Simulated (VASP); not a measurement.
Input of a VASP 6.6.1 run:

Contents of INCAR:

```
ALGO     = Normal         # electronic algorithm
EDIFF    = 1E-6           # SCF threshold, eV
ENCUT    = 520            # plane-wave cutoff, eV
GGA      = PE             # functional
ISIF     = 2              # what is computed and relaxed
ISMEAR   = 1              # smearing method
LASPH    = T              # aspherical terms in the spheres
LCHARG   = T              # write CHGCAR
LELF     = T              # ELF
LREAL    = F              # projectors in reciprocal space
LVHAR    = T            
LWAVE    = F              # write WAVECAR
NBANDS   = 53             # bands
NELM     = 80             # most SCF steps
PREC     = Accurate       # precision mode
SIGMA    = 0.15           # smearing width, eV
```

File KPOINTS:

```
k-points
0
Gamma
  3 3 3
```

POSCAR

```
LiIn2Ru
1.0
    5.5570230000      0.7222390000      0.1580230000
   -0.4327170000      5.6602360000     -0.6380350000
   -0.1578720000     -0.0033770000      5.3083230000
In Li Ru
4 2 2
Direct
    0.6361810420      0.8071722998      0.7893008661
    0.4901826153      0.2932042981      0.6270433199
    0.0641780738     -0.0156232531      0.8041481662
    0.7801861894      0.4007528522      0.1568297528
    0.1675771128      0.1566151468      0.2642636680
    0.9714347590      0.4830859531      0.7001988596
    0.3486601749      0.7019281050      0.3976030418
    0.8299543746      0.8902637943      0.3019235227
```

Potentials or basis: VASP PAW PBE potentials, release 64 (In_d, Li_sv, Ru_pv).

Launch:

```sh
$ cat potpaw_PBE.64/In_d/POTCAR potpaw_PBE.64/Li_sv/POTCAR potpaw_PBE.64/Ru_pv/POTCAR > POTCAR
$ mpirun -np 1 vasp_std > vasp.out
```

Task: Estimate the largest force.

Result: 2.074 eV/Å.

Task: Estimate the band gap on the k mesh.

Result: Zero (bands 43 and 44 overlap by 0.12 eV).

Forces in eV/Å, atoms in the order of the input:
```
In  -1.952 -0.257  0.652
In  -0.004  0.070 -0.135
In   1.446  0.162 -0.784
In  -0.737  0.157  0.415
Li   0.933  0.302  0.426
Li   0.821 -0.100 -0.508
Ru  -0.121  0.070 -0.051
Ru  -0.386 -0.403 -0.014
```

Caveat: the k points lie up to 0.40 Å⁻¹ apart; spin-orbit coupling is left out, which moves the levels of the heavy elements.

Cost: the PBE single point behind this (8 atoms in its input) needed 3.5 min of wall time on one MPI rank of Intel Xeon (Emerald Rapids). The host was shared with other jobs.
